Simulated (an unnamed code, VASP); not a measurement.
# One calculation of NaH, two programs

The input POSCAR:

```
NaH
1.0
   -0.1797773728      2.3970316378      2.5648238524
    2.3970316378     -0.1797773728      2.5648238524
    2.2172542650      2.2172542650      0.0000000000
Na H
1 1
Direct
    0.0000000000      0.0000000000      0.0000000000
    0.5000000000      0.5000000000      0.5000000000
```

The input INCAR.step1:

```
SYSTEM = NaH
PREC = Accurate
ENCUT = 520
ISMEAR = -1
SIGMA = 0.2
LREAL = .FALSE.
LASPH = .TRUE.
NELM = 100
NBANDS = 11
GGA = PE
ALGO = Normal
EDIFF = 1E-4
LWAVE = .TRUE.
LCHARG = .FALSE.
```

File INCAR.step2:

```
SYSTEM = NaH
PREC = Accurate
ENCUT = 520
EDIFF = 1E-6
ISMEAR = -1
SIGMA = 0.2
LREAL = .FALSE.
LASPH = .TRUE.
NELM = 100
ALGO = Normal
ISIF = 2
LWAVE = .FALSE.
LCHARG = .FALSE.
METAGGA = R2SCAN
LMIXTAU = .TRUE.
NBANDS = 11
ISTART = 1
```

File KPOINTS:

```
regular mesh
0
G
  8 8 8
  0 0 0
```

Input for the unnamed code:

```yaml
crystal:
  lattice:
    - [-0.1797773728, 2.3970316378, 2.5648238524]
    - [2.3970316378, -0.1797773728, 2.5648238524]
    - [2.217254265, 2.217254265, 0.0]
  atoms:
    - { symbol: Na, position: [0.0, 0.0, 0.0] }
    - { symbol: H, position: [0.5, 0.5, 0.5] }
basis:
  ecutwfc: 520.0
kpoints:
  mp_grid: { grid: [8, 8, 8] }
hamiltonian:
  xc: r2scan
scf:
  occupations: { method: fermi_dirac, width: 0.2 }
output:
  forces: true
  stress: true
  eigenvalues: true
```

Change from the starting cell: engineering shear strain xy -0.1500, normal strain along z +0.0700.

Alike in both runs: task single point; functional r2SCAN; k mesh 8 × 8 × 8; occupations fermi-dirac, width 0.2 eV; no spin polarisation.

```csv
,VASP,unnamed code
version,VASP 6.6.1,unnamed code
potentials or method,"VASP PAW PBE potentials, release 64 (Na_pv, H)","scalar-relativistic, plane waves, PAW"
plane-wave cutoff (eV),520,520
valence electrons in the cell,8,10
```

The unnamed code gave:

| Quantity | Value |
| --- | --- |
| gap on the k mesh at the Fermi level (eV) | 3.68 |
| least direct gap on the mesh (eV) | 4.96 |
| pressure (GPa) | -1.2 |
| traceless stress, the component that is largest in VASP (GPa) | 3.89 |

Q: Which values does VASP return?

A: gap on the k mesh at the Fermi level (eV): 3.70; least direct gap on the mesh (eV): 4.97; pressure (GPa): -1.4; traceless stress, the component that is largest in VASP (GPa): 3.89.

VASP's potentials were made for PBE, not for r2SCAN. With one functional, cell and mesh, what is left measures potentials, basis and numerics. VASP's potentials hold 8 valence electrons a cell and the unnamed code's 10, so a difference there can come from the potentials and not from the codes.

How long it took:

- unnamed code: 3.2 s of wall time on 1 thread of an Arm Neoverse V2, started by `dft run input.yaml --threads 1 --pin off --max-ram 2048MiB --backend cpu --events-out ev --progress --plain --runs-dir out`.

Each run was timed once on a shared host, so it is rough. A run may also have computed things that aren't shown. The unnamed code was a development build.
